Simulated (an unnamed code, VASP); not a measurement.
## SnSe2 in VASP and in the unnamed code

```
Sn Se
1.0
     5.26564    0.00000    0.00000
     0.00000    5.26564    0.00000
     0.00000    0.00000    6.26220
Sn Se
1 2
Cartesian
  0.0000 0.0000 0.0000
  0.0000 2.6328 0.0000
  2.6328 0.0000 0.0000
```

Alike in both runs: functional PBE; k mesh 8 × 8 × 6; occupations gaussian, width 0.01 eV; no spin polarisation.

The unnamed code relaxed the structure, and its values are those at the end. VASP's run is a single point on that final structure, the one shown.

```csv
,VASP,unnamed code
version,VASP 6.6.1,unnamed code
potentials or method,"VASP PAW PBE potentials, release 64 (Sn_d, Se)","scalar-relativistic, plane waves, PAW"
plane-wave cutoff (eV),520,420
valence electrons in the cell,26,46
```

|  | VASP | unnamed code | unnamed code less VASP |
| --- | --- | --- | --- |
| gap on the k mesh at the Fermi level (eV) | none | none | - |
| pressure (GPa) | 0.0 | 0.0 | -0.01 |

A gap of «none» marks a metal or a gap that the smearing closes. With one functional, cell and mesh, what is left measures potentials, basis and numerics. VASP's potentials hold 26 valence electrons a cell and the unnamed code's 46, so a difference there can come from the potentials and not from the codes.

Cost of the runs:

|  | VASP | unnamed code |
| --- | --- | --- |
| wall time | not given | 40 s |
| run on | 1 core | 1 thread |
| processor | Intel Xeon 8259CL | AMD EPYC 9R45 (Zen 5) |
| launch command | `mpirun -np 1 vasp_std > vasp.out` | `dft run input.yaml --threads 1 --pin off --max-ram 2560MiB --backend cpu --events-out ev --progress --plain --runs-dir out` |

Each time is that of a single run on a host shared with other jobs, which can slow it. The unnamed code's time covers its whole relaxation, of 6 steps. The unnamed code was a development build. These times show the scale of the cost.
